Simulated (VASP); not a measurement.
# TiCo3 (Pm-3m) in VASP: vibrations by perturbation theory with LDA

Aim: the vibrations by perturbation theory of TiCo3 with LDA.

All numbers are computed with VASP 6.6.1; they aren't measurements. Logs are shortened: lines on timing, memory, paths and dates and some standing lists are left out, and cuts for length are marked.

### Step 1. The cell of the first run

It takes space group Pm-3m (No. 221, cubic). Conventional cell: a = 3.494 Å, b = 3.494 Å, c = 3.494 Å, α = 90.00°, β = 90.00°, γ = 90.00°. Within 3.3 Å of Ti (site symmetry m-3m) lie 12 Co at 2.47 Å. Co (site symmetry 4/mmm) has 4 Ti at 2.47 Å and 8 Co at 2.47 Å within 3.3 Å.

### Step 2. Vibrations by perturbation theory, LDA

Contents of INCAR:

```
  PREC = Accurate
  ENCUT = 550
  EDIFF = 1E-8
  ISMEAR = -1
  SIGMA = 0.15
  LREAL = F
  LASPH = T
  NELM = 300
  ALGO = All
  ISIF = 2
  LWAVE = F
  LCHARG = F
  NBANDS = 28
  IBRION = 8
  NSW = 1
  GGA_COMPAT = F
  ISEARCH = 1
  KPAR = 4
```

Contents of KPOINTS:

```
Automatic mesh
0
Gamma
  12 12 12
```

Contents of POSCAR:

```
TiCo3
1.0
    3.4942213280      0.0000000000      0.0000000000
    0.0000000000      3.4942213280      0.0000000000
    0.0000000000      0.0000000000      3.4942213280
Ti Co
1 3
Direct
    0.0000000000      0.0000000000      0.0000000000
    0.0000000000      0.5000000000      0.5000000000
    0.5000000000      0.0000000000      0.5000000000
    0.5000000000      0.5000000000      0.0000000000
```

Potentials or basis: VASP PAW LDA potentials, release 64 (Ti_sv, Co).

The run is started by

```console
cat potpaw_LDA.64/Ti_sv/POTCAR potpaw_LDA.64/Co/POTCAR > POTCAR
mpirun -np 4 vasp_std > vasp.out
```

OUTCAR:

```text
PREC = Accurate
   ENCUT = 550
   EDIFF = 1E-8
   ISMEAR = -1
   LREAL = F
   LASPH = T
   NELM = 300
   ISIF = 2
   IBRION = 8
   NSW = 1

 ion  position               nearest neighbor table
   1  0.000  0.000  0.000-   2 2.47   3 2.47   4 2.47   2 2.47   3 2.47   2 2.47   4 2.47   2 2.47
                             3 2.47   4 2.47   3 2.47   4 2.47
   2  0.000  0.500  0.500-   1 2.47   3 2.47   4 2.47   1 2.47   4 2.47   1 2.47   3 2.47   1 2.47
                             3 2.47   4 2.47   4 2.47   3 2.47
   3  0.500  0.000  0.500-   1 2.47   2 2.47   4 2.47   1 2.47   4 2.47   2 2.47   4 2.47   4 2.47
                             1 2.47   2 2.47   1 2.47   2 2.47
   4  0.500  0.500  0.000-   1 2.47   2 2.47   3 2.47   2 2.47   3 2.47   1 2.47   3 2.47   3 2.47
                             1 2.47   2 2.47   2 2.47   1 2.47

  LATTYP: Found a simple cubic cell.
 ALAT       =     3.4942213280

  Lattice vectors:

 A1 = (   3.4942213280,   0.0000000000,   0.0000000000)
 A2 = (   0.0000000000,   3.4942213280,   0.0000000000)
 A3 = (   0.0000000000,   0.0000000000,   3.4942213280)

Analysis of symmetry for initial positions (statically):
=====================================================================
 Subroutine PRICEL returns:
 Original cell was already a primitive cell.

 Routine SETGRP: Setting up the symmetry group for a
 simple cubic supercell.

 Subroutine GETGRP returns: Found 48 space group operations
 (whereof 48 operations were pure point group operations)
 out of a pool of 48 trial point group operations.

The static configuration has the point symmetry O_h .

Analysis of symmetry for dynamics (positions and initial velocities):
=====================================================================
 Subroutine PRICEL returns:
 Original cell was already a primitive cell.

 Routine SETGRP: Setting up the symmetry group for a
 simple cubic supercell.

 Subroutine GETGRP returns: Found 48 space group operations
 (whereof 48 operations were pure point group operations)
 out of a pool of 48 trial point group operations.

The dynamic configuration has the point symmetry O_h .

 Subroutine INISYM returns: Found 48 space group operations
 (whereof 48 operations are pure point group operations),
 and found     1 'primitive' translations

----------------------------------------------------------------------------------------

                                     Primitive cell

  volume of cell :      42.6630

  direct lattice vectors                    reciprocal lattice vectors
     3.494221328  0.000000000  0.000000000     0.286186794  0.000000000  0.000000000
     0.000000000  3.494221328  0.000000000     0.000000000  0.286186794  0.000000000
     0.000000000  0.000000000  3.494221328     0.000000000  0.000000000  0.286186794

  length of vectors
     3.494221328  3.494221328  3.494221328     0.286186794  0.286186794  0.286186794

  position of ions in fractional coordinates (direct lattice)
     0.000000000  0.000000000  0.000000000
     0.000000000  0.500000000  0.500000000
     0.500000000  0.000000000  0.500000000
     0.500000000  0.500000000  0.000000000

  ion indices of the primitive-cell ions
   primitive index   ion index
                 1           1
                 2           2
                 3           3
                 4           4

----------------------------------------------------------------------------------------

 KPOINTS: Automatic mesh

Automatic generation of k-mesh.
 Grid dimensions read from file:
 generate k-points for:   12   12   12

 Generating k-lattice:

  Cartesian coordinates                     Fractional coordinates (reciprocal lattice)
     0.023848900  0.000000000  0.000000000     0.083333333  0.000000000  0.000000000
[... 82 lines left out ...]
  Thomas-Fermi vector in A             =   2.687779
   LORBIT       =      0    0 simple, 1 ext, 2 COOP (PROOUT), +10 PAW based schemes
   GGA     = CA    functional components
   LHFCALC =     F    Hartree Fock is set to
   AEXX    =    0.0000 exact exchange contribution
   IVDW    =     0    specifies the selected vdW correction
   LEPSILON=     F    determine dielectric tensor
   LRPA    =     F    only Hartree local field effects (RPA)
 non-spin polarized calculation
  energy-cutoff  :      550.00
  volume of cell :       42.66
 maximum number of plane-waves:      1269
 NGX is ok and might be reduce to    28
   NGX = 13   NGY = 13   NGZ = 13

--------------------------------------- Ionic step        1  -------------------------------------------

 number of electron      38.9999959 magnetization

 Free energy of the ion-electron system (eV)
  ---------------------------------------------------
  ext. energy  EPLUGINS =         0.00000000
  ---------------------------------------------------
  free energy    TOTEN  =       -34.58938149 eV

  energy without entropy =      -34.20433999  energy(sigma->0) =      -34.39686074

 E-fermi :  11.0477     XC(G=0): -13.9908

 val. band max:       11.0430954516   @ k =   0.4167   0.0833   0.0000
 cond. band min:      11.0489936370   @ k =   0.3333   0.1667   0.0833
 fundamental gap:      0.0058981854
 Fermi energy:        11.0477436829

 k-point     1 :       0.0000    0.0000    0.0000
  band No.  band energies     occupation
      1     -44.6000      2.00000
      2     -21.2562      2.00000
      3     -21.2562      2.00000
      4     -21.2562      2.00000
      5       2.7604      2.00000
      6       6.3267      2.00000
[... 733 lines left out ...]
     27      16.3629      0.00000
     28      17.5842      0.00000

 [... further k-points ...]

------------------------ aborting loop because EDIFF is reached ----------------------------------------

  FORCE on cell =-STRESS in cart. coord.  units (eV):
  Direction    XX          YY          ZZ          XY          YZ          ZX
  --------------------------------------------------------------------------------------
  -------------------------------------------------------------------------------------
  Total       -0.1053951     -0.1053951     -0.1053951      0.0000000      0.0000000      0.0000000
  in kB       -3.9580357     -3.9580357     -3.9580357      0.0000000      0.0000000      0.0000000
  external PRESSURE =      -3.9580357 kB  Pullay stress =       0.0000000 kB

 VOLUME and BASIS-vectors are now :
 -----------------------------------------------------------------------------
  energy-cutoff  :      550.00
  volume of cell :       42.66
      direct lattice vectors                 reciprocal lattice vectors
     3.494221328  0.000000000  0.000000000     0.286186794  0.000000000  0.000000000
     0.000000000  3.494221328  0.000000000     0.000000000  0.286186794  0.000000000
     0.000000000  0.000000000  3.494221328     0.000000000  0.000000000  0.286186794

 POSITION                                       TOTAL-FORCE (eV/Angst)
 -----------------------------------------------------------------------------------
      0.00000      0.00000      0.00000         0.000000      0.000000      0.000000
      0.00000      1.74711      1.74711         0.000000      0.000000      0.000000
      1.74711      0.00000      1.74711         0.000000      0.000000      0.000000
      1.74711      1.74711      0.00000         0.000000      0.000000      0.000000
 -----------------------------------------------------------------------------------
    total drift:                                0.000000      0.000000      0.000000

  FREE ENERGIE OF THE ION-ELECTRON SYSTEM (eV)
  ---------------------------------------------------
  free  energy   TOTEN  =       -34.5893814937 eV

  energy  without entropy=      -34.2043395252  energy(sigma->0) =      -34.39686051

[... ionic steps 2 to 3 ...]

--------------------------------------- Ionic step        4  -------------------------------------------

------------------------ aborting loop because EDIFF is reached ----------------------------------------

[... ionic steps 5 to 6 ...]

--------------------------------------- Ionic step        7  -------------------------------------------

------------------------ aborting loop because EDIFF is reached ----------------------------------------

--------------------------------------- Ionic step        8  -------------------------------------------

 Free energy of the ion-electron system (eV)
  ---------------------------------------------------
  ---------------------------------------------------
  free energy    TOTEN  =        -0.17092760 eV

  energy without entropy =       -0.17092768

------------------------ aborting loop because EDIFF is reached ----------------------------------------

 INTERNAL STRAIN TENSOR  FOR ION    2  DIRECTION 2   (eV/Angst):
 -----------------------------------------------------------------------------
     0.00378  0.00000  0.00000
     0.00000 -0.01846  0.00000
     0.00000  0.00000  0.01074

 INTERNAL STRAIN TENSOR FOR ION    4 for displacements in x,y,z  (eV/Angst):
          X           Y           Z          XY          YZ          ZX
  --------------------------------------------------------------------------------
  x     0.00000     0.00000     0.00000     0.00000     0.00000     0.00000
  y     0.00000     0.00000     0.00000     0.00000     0.00000     0.00000
  z     0.00000     0.00000     0.00000     0.00000     0.00000     0.00000

 SECOND DERIVATIVES (NOT SYMMETRIZED)
 ------------------------------------
               1X          1Y          1Z          2X          2Y          2Z          3X          3Y          3Z          4X          4Y          4Z
  1X    -9.436095    0.000000    0.000000   -0.207197    0.000000   -0.000000    4.821646    0.000000   -0.000000    4.821646   -0.000000    0.000000
  1Y     0.000000   -9.436095   -0.000000    0.000000    4.821646    0.000000    0.000000   -0.207197    0.000000   -0.000000    4.821646    0.000000
  1Z    -0.000000    0.000000   -9.436095    0.000000    0.000000    4.821646    0.000000    0.000000    4.821646   -0.000000   -0.000000   -0.207197
  2X    -0.206971   -0.000000    0.000000   -7.733940    0.000000    0.000000    3.970455    0.000000   -0.000000    3.970455   -0.000000    0.000000
  2Y     0.000000    4.805943    0.000000    0.000000  -10.035707    0.000000    0.000000    3.971293    0.000000    0.000000    1.258471    0.000000
  2Z     0.000000    0.000000    4.805943    0.000000    0.000000  -10.035707    0.000000    0.000000    1.258471    0.000000    0.000000    3.971293
  3X     4.805943    0.000000    0.000000    3.971293    0.000000    0.000000  -10.035707    0.000000    0.000000    1.258471    0.000000    0.000000
  3Y    -0.000000   -0.206971    0.000000    0.000000    3.970455   -0.000000    0.000000   -7.733940    0.000000   -0.000000    3.970455    0.000000
  3Z     0.000000    0.000000    4.805943    0.000000    0.000000    1.258471    0.000000    0.000000  -10.035707    0.000000    0.000000    3.971293
  4X     4.805943    0.000000    0.000000    3.971293    0.000000    0.000000    1.258471    0.000000    0.000000  -10.035707    0.000000    0.000000
  4Y     0.000000    4.805943    0.000000    0.000000    1.258471    0.000000    0.000000    3.971293    0.000000    0.000000  -10.035707    0.000000
  4Z     0.000000    0.000000   -0.206971    0.000000   -0.000000    3.970455   -0.000000    0.000000    3.970455    0.000000    0.000000   -7.733940

 Eigenvectors and eigenvalues of the dynamical matrix
 ----------------------------------------------------

   1 f  =    8.931192 THz    56.116335 2PiTHz  297.912499 cm-1    36.936426 meV
             X         Y         Z           dx          dy          dz
      0.000000  0.000000  0.000000     0.446685   -0.290028   -0.402914
      0.000000  1.747111  1.747111     0.225629    0.203752    0.283059
      1.747111  0.000000  1.747111    -0.313808   -0.146499    0.283059
      1.747111  1.747111  0.000000    -0.313808    0.203752   -0.203520
[... 71 lines left out ...]
  12 f/i=    0.005310 THz     0.033364 2PiTHz    0.177123 cm-1     0.021960 meV
             X         Y         Z           dx          dy          dz
      0.000000  0.000000  0.000000     0.441093   -0.134027   -0.002724
      0.000000  1.747111  1.747111     0.490243   -0.148940   -0.003027
      1.747111  0.000000  1.747111     0.490176   -0.148961   -0.003027
      1.747111  1.747111  0.000000     0.490176   -0.148940   -0.003027

--------------------------------------------------------------------------------------------------------

 ELASTIC MODULI CONTR FROM IONIC RELAXATION (kBar)
 Direction    XX          YY          ZZ          XY          YZ          ZX
 --------------------------------------------------------------------------------
 XX           0.0000      0.0000      0.0000      0.0000      0.0000      0.0000
 YY           0.0000      0.0000      0.0000      0.0000      0.0000      0.0000
 ZZ           0.0000      0.0000      0.0000      0.0000      0.0000      0.0000
 XY           0.0000      0.0000      0.0000      0.0000      0.0000      0.0000
 YZ           0.0000      0.0000      0.0000      0.0000      0.0000      0.0000
 ZX           0.0000      0.0000      0.0000      0.0000      0.0000      0.0000
 --------------------------------------------------------------------------------
```

Run time: 6.8 min. Hardware: 4 MPI ranks of Intel Xeon Platinum 8375C at 2.90GHz (Ice Lake), shared host; peak memory 1 GiB.

Results:

| Item | Value |
| --- | --- |
| Highest phonon frequency at Γ | 298 cm⁻¹ |

Phonon frequencies in cm⁻¹ (negative: imaginary):
```
              q point                                frequencies
(0.000, 0.000, 0.000)  0 0 0 203 203 203 228 228 228 298 298 298
```

Caveat: the run has no spin polarisation. Spin polarisation is off, so any magnetic state and its effect on volume and gap are missing.
